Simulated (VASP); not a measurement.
# InAs (F-43m) in VASP: single point with PBE

Aim: the single point of InAs with PBE.

Program: VASP 6.6.1. These are calculated values, not measurements. Logs are shortened: lines on timing, memory, paths and dates and some standing lists are left out, and cuts for length are marked.

## (1) The cell of the first run

The structure is cubic, space group F-43m (No. 216). The conventional cell has a = 6.187 Å, b = 6.187 Å, c = 6.187 Å, α = 90.00°, β = 90.00°, γ = 90.00°. In (site symmetry -43m) has 4 As at 2.68 Å within 3.5 Å. As (site symmetry -43m) has 4 In at 2.68 Å within 3.5 Å.

## (2) Single point, PBE

INCAR

```
PREC = Accurate
ENCUT = 500
EDIFF = 1E-6
ISMEAR = 0
SIGMA = 0.1
LREAL = False
LASPH = True
NELM = 120
ALGO = Normal
ISIF = 2
LWAVE = False
LCHARG = False
GGA = PE
NBANDS = 16
GGA_COMPAT = False
```

KPOINTS

```
Automatic mesh
0
Gamma
  12 12 12
```

POSCAR

```
InAs
1.0
    0.0000000000      3.0932871344      3.0932871344
    3.0932871344      0.0000000000      3.0932871344
    3.0932871344      3.0932871344      0.0000000000
In As
1 1
Direct
    0.0000000000      0.0000000000      0.0000000000
    0.2500000000      0.2500000000      0.2500000000
```

Potentials or basis: VASP PAW PBE potentials, release 64 (In_d, As).

Command:

```
$ cat potpaw_PBE.64/In_d/POTCAR potpaw_PBE.64/As/POTCAR > POTCAR
$ mpirun -np 1 vasp_std > vasp.out
```

OUTCAR:

```text
PREC = Accurate
   ENCUT = 500
   EDIFF = 1E-6
   ISMEAR = 0
   LREAL = False
   LASPH = True
   NELM = 120
   ISIF = 2
   GGA = PE

 ion  position               nearest neighbor table
   1  0.000  0.000  0.000-   2 2.68   2 2.68   2 2.68   2 2.68
   2  0.250  0.250  0.250-   1 2.68   1 2.68   1 2.68   1 2.68

  LATTYP: Found a face centered cubic cell.
 ALAT       =     6.1865742688

  Lattice vectors:

 A1 = (   0.0000000000,   3.0932871344,   3.0932871344)
 A2 = (   3.0932871344,   0.0000000000,   3.0932871344)
 A3 = (   3.0932871344,   3.0932871344,   0.0000000000)

Analysis of symmetry for initial positions (statically):
=====================================================================
 Subroutine PRICEL returns:
 Original cell was already a primitive cell.

 Routine SETGRP: Setting up the symmetry group for a
 face centered cubic supercell.

 Subroutine GETGRP returns: Found 24 space group operations
 (whereof 24 operations were pure point group operations)
 out of a pool of 48 trial point group operations.

The static configuration has the point symmetry T_d .

Analysis of symmetry for dynamics (positions and initial velocities):
=====================================================================
 Subroutine PRICEL returns:
 Original cell was already a primitive cell.

 Routine SETGRP: Setting up the symmetry group for a
 face centered cubic supercell.

 Subroutine GETGRP returns: Found 24 space group operations
 (whereof 24 operations were pure point group operations)
 out of a pool of 48 trial point group operations.

The dynamic configuration has the point symmetry T_d .

 Subroutine INISYM returns: Found 24 space group operations
 (whereof 24 operations are pure point group operations),
 and found     1 'primitive' translations

----------------------------------------------------------------------------------------

                                     Primitive cell

  volume of cell :      59.1958

  direct lattice vectors                    reciprocal lattice vectors
     0.000000000  3.093287134  3.093287134    -0.161640345  0.161640345  0.161640345
     3.093287134  0.000000000  3.093287134     0.161640345 -0.161640345  0.161640345
     3.093287134  3.093287134  0.000000000     0.161640345  0.161640345 -0.161640345

  length of vectors
     4.374568618  4.374568618  4.374568618     0.279969290  0.279969290  0.279969290

  position of ions in fractional coordinates (direct lattice)
     0.000000000  0.000000000  0.000000000
     0.250000000  0.250000000  0.250000000

  ion indices of the primitive-cell ions
   primitive index   ion index
                 1           1
                 2           2

----------------------------------------------------------------------------------------

 KPOINTS: Automatic mesh

Automatic generation of k-mesh.
 Grid dimensions read from file:
 generate k-points for:   12   12   12

 Generating k-lattice:

  Cartesian coordinates                     Fractional coordinates (reciprocal lattice)
    -0.013470029  0.013470029  0.013470029     0.083333333  0.000000000  0.000000000
     0.013470029 -0.013470029  0.013470029     0.000000000  0.083333333  0.000000000
     0.013470029  0.013470029 -0.013470029     0.000000000  0.000000000  0.083333333

  Length of vectors
     0.023330774  0.023330774  0.023330774

  Shift w.r.t. Gamma in fractional coordinates (k-lattice)
     0.000000000  0.000000000  0.000000000

 Subroutine IBZKPT returns following result:
 ===========================================

 Found     72 irreducible k-points:

 Following reciprocal coordinates:
            Coordinates               Weight
  0.000000  0.000000  0.000000      1.000000
  0.083333  0.000000  0.000000      8.000000
  0.166667  0.000000  0.000000      8.000000
  0.250000  0.000000  0.000000      8.000000
  0.333333  0.000000  0.000000      8.000000
  0.416667  0.000000  0.000000      8.000000
[... 16 lines left out ...]
  0.500000  0.166667  0.000000     24.000000
 -0.416667  0.166667  0.000000     24.000000
 [... further k-points ...]
   k-points           NKPTS =     72   k-points in BZ     NKDIM =     72   number of bands    NBANDS=     16
   number of dos      NEDOS =    301   number of ions     NIONS =      2
   total plane-waves  NPLWV =  32768
   dimension x,y,z NGX =    32 NGY =   32 NGZ =   32
   dimension x,y,z NGXF=    64 NGYF=   64 NGZF=   64
   ions per type =               1   1
   NGX,Y,Z   is equivalent  to a cutoff of  12.16, 12.16, 12.16 a.u.
   NGXF,Y,Z  is equivalent  to a cutoff of  24.32, 24.32, 24.32 a.u.
 SYSTEM =  unknown system
   PREC   = accura    normal or accurate (medium, high low for compatibility)
   ISTART =      0    job   : 0-new  1-cont  2-samecut
   ICHARG =      2    charge: 1-file 2-atom 10-const
   ISPIN  =      1    spin polarized calculation?
   LNONCOLLINEAR =      F non collinear calculations
   LSORBIT =      F    spin-orbit coupling
   LASPH  =      T    aspherical Exc in radial PAW
   ENCUT  =  500.0 eV  36.75 Ry    6.06 a.u.   7.98  7.98  7.98*2*pi/ulx,y,z
   NELM   =    120;   NELMIN=  2; NELMDL= -5     # of ELM steps
   EDIFF  = 0.1E-05   stopping-criterion for ELM
   LREAL  =      F    real-space projection
   EDIFFG = 0.1E-04   stopping-criterion for IOM
   NSW    =      0    number of steps for IOM
   IBRION =     -1    ionic relax: 0-MD 1-quasi-New 2-CG
   NFREE  =      0    steps in history (QN), initial steepest desc. (CG)
   ISIF   =      2    stress and relaxation
   ISYM   =      2    0-nonsym 1-usesym 2-fastsym
   POTIM  = 0.5000    time-step for ionic-motion
   TEBEG  =    0.0;   TEEND  =   0.0 temperature during run
   PSTRESS=    0.0 pullay stress
   NELECT =      18.0000    total number of electrons
   NUPDOWN=      -1.0000    fix difference up-down
   EMIN   =  10.00;   EMAX   =-10.00  energy-range for DOS
   EFERMI =   0.00;   METHOD = LEGACY
   ISMEAR =     0;   SIGMA  =   0.10  broadening in eV -4-tet -1-fermi 0-gaus
   EFERMI_NEDOS =   21; number of points for ismear=-14 and -15
   IALGO  =     38    algorithm
   IMIX   =      4    mixing-type and parameters
     AMIX     =   0.40;   BMIX     =  1.00
     AMIX_MAG =   1.60;   BMIX_MAG =  1.00
  volume/ion in A,a.u.               =      29.60       199.74
  Fermi-wavevector in a.u.,A,eV,Ry     =   1.100868  2.080340 16.489055  1.211911
  Thomas-Fermi vector in A             =   2.237287
   LORBIT       =      0    0 simple, 1 ext, 2 COOP (PROOUT), +10 PAW based schemes
   GGA     = PE    functional components
   LHFCALC =     F    Hartree Fock is set to
   AEXX    =    0.0000 exact exchange contribution
   IVDW    =     0    specifies the selected vdW correction
   LEPSILON=     F    determine dielectric tensor
   LRPA    =     F    only Hartree local field effects (RPA)
 non-spin polarized calculation
 Gauss-broadening in eV      SIGMA  =   0.10
  energy-cutoff  :      500.00
  volume of cell :       59.20
 maximum number of plane-waves:      1524
   NGX = 15   NGY = 15   NGZ = 15

 number of electron      18.0000010 magnetization

 Free energy of the ion-electron system (eV)
  ---------------------------------------------------
  ext. energy  EPLUGINS =         0.00000000
  ---------------------------------------------------
  free energy    TOTEN  =        -7.71979819 eV

  energy without entropy =       -7.71963970  energy(sigma->0) =       -7.71971894

 E-fermi :   3.9053     XC(G=0):  -8.7965

 val. band max:        3.8401172649   @ k =   0.0000   0.0000   0.0000
 cond. band min:       4.4649250872   @ k =   0.0833   0.0000   0.0000
 fundamental gap:      0.6248078223
 Fermi energy:         3.9052807633

 k-point     1 :       0.0000    0.0000    0.0000
  band No.  band energies     occupation
      1     -10.4265      2.00000
      2     -10.4265      2.00000
      3     -10.4265      2.00000
      4     -10.3267      2.00000
      5     -10.3267      2.00000
      6      -7.6012      2.00000
[... 8 lines left out ...]
     15      13.3454      0.00000
     16      13.3454      0.00000

 k-point     2 :       0.0833    0.0000    0.0000
  band No.  band energies     occupation
      1     -10.4332      2.00000
      2     -10.4244      2.00000
      3     -10.4244      2.00000
      4     -10.3268      2.00000
      5     -10.3268      2.00000
      6      -7.5374      2.00000
[... 8 lines left out ...]
     15      12.8254      0.00000
     16      12.8254      0.00000

 k-point     3 :       0.1667    0.0000    0.0000
  band No.  band energies     occupation
      1     -10.4512      2.00000
      2     -10.4189      2.00000
      3     -10.4189      2.00000
      4     -10.3266      2.00000
      5     -10.3266      2.00000
      6      -7.3530      2.00000
[... 8 lines left out ...]
     15      12.3493      0.00000
     16      12.3493      0.00000

 k-point     4 :       0.2500    0.0000    0.0000
  band No.  band energies     occupation
      1     -10.4747      2.00000
      2     -10.4121      2.00000
      3     -10.4121      2.00000
      4     -10.3257      2.00000
      5     -10.3257      2.00000
      6      -7.0718      2.00000
[... 8 lines left out ...]
     15      12.3043      0.00000
     16      12.3043      0.00000
[... 324 lines left out ...]
 k-point    22 :       0.4167    0.1667    0.0000
  band No.  band energies     occupation
      1     -10.5189      2.00000
      2     -10.3972      2.00000
      3     -10.3926      2.00000
      4     -10.3334      2.00000
      5     -10.3175      2.00000
      6      -6.4653      2.00000
[... 8 lines left out ...]
     15      13.7189      0.00000
     16      14.3800      0.00000

 k-point    23 :       0.5000    0.1667    0.0000
  band No.  band energies     occupation
      1     -10.5271      2.00000
      2     -10.3963      2.00000
      3     -10.3911      2.00000
      4     -10.3296      2.00000
      5     -10.3185      2.00000
      6      -6.2383      2.00000
[... 8 lines left out ...]
     15      13.9769      0.00000
     16      14.4428      0.00000

 k-point    24 :      -0.4167    0.1667    0.0000
  band No.  band energies     occupation
      1     -10.5268      2.00000
      2     -10.3967      2.00000
      3     -10.3923      2.00000
      4     -10.3258      2.00000
      5     -10.3217      2.00000
      6      -6.2036      2.00000
[... 8 lines left out ...]
     15      13.3375      0.00000
     16      13.7577      0.00000

 [... further k-points ...]

------------------------ aborting loop because EDIFF is reached ----------------------------------------

  FORCE on cell =-STRESS in cart. coord.  units (eV):
  Direction    XX          YY          ZZ          XY          YZ          ZX
  --------------------------------------------------------------------------------------
  -------------------------------------------------------------------------------------
  Total        0.0153335      0.0153335      0.0153335      0.0000000     -0.0000000      0.0000000
  in kB        0.4150131      0.4150131      0.4150131      0.0000000     -0.0000000      0.0000000
  external PRESSURE =       0.4150131 kB  Pullay stress =       0.0000000 kB

 VOLUME and BASIS-vectors are now :
 -----------------------------------------------------------------------------
  energy-cutoff  :      500.00
  volume of cell :       59.20
      direct lattice vectors                 reciprocal lattice vectors
     0.000000000  3.093287134  3.093287134    -0.161640345  0.161640345  0.161640345
     3.093287134  0.000000000  3.093287134     0.161640345 -0.161640345  0.161640345
     3.093287134  3.093287134  0.000000000     0.161640345  0.161640345 -0.161640345

 POSITION                                       TOTAL-FORCE (eV/Angst)
 -----------------------------------------------------------------------------------
      0.00000      0.00000      0.00000         0.000000      0.000000      0.000000
      1.54664      1.54664      1.54664        -0.000000     -0.000000     -0.000000
 -----------------------------------------------------------------------------------
    total drift:                               -0.000000     -0.000000      0.000000

  FREE ENERGIE OF THE ION-ELECTRON SYSTEM (eV)
  ---------------------------------------------------
  free  energy   TOTEN  =        -7.7197981885 eV

  energy  without entropy=       -7.7196397000  energy(sigma->0) =       -7.71971894
```

Wall time 51 s (1 thread of Intel Xeon 8481C, shared host); peak memory 0.22 GiB.

What came out:

```
Free energy            : -7.7198 eV
Pressure               : 0.0 GPa
Band gap on the k mesh : zero (filled and empty bands touch)
```

Caveat: semilocal functionals underestimate gaps, and a narrow one can read as zero; spin-orbit coupling is left out, which moves the levels of the heavy elements.

The gap in the log of VASP goes by the Fermi energy; the results here count the filled bands.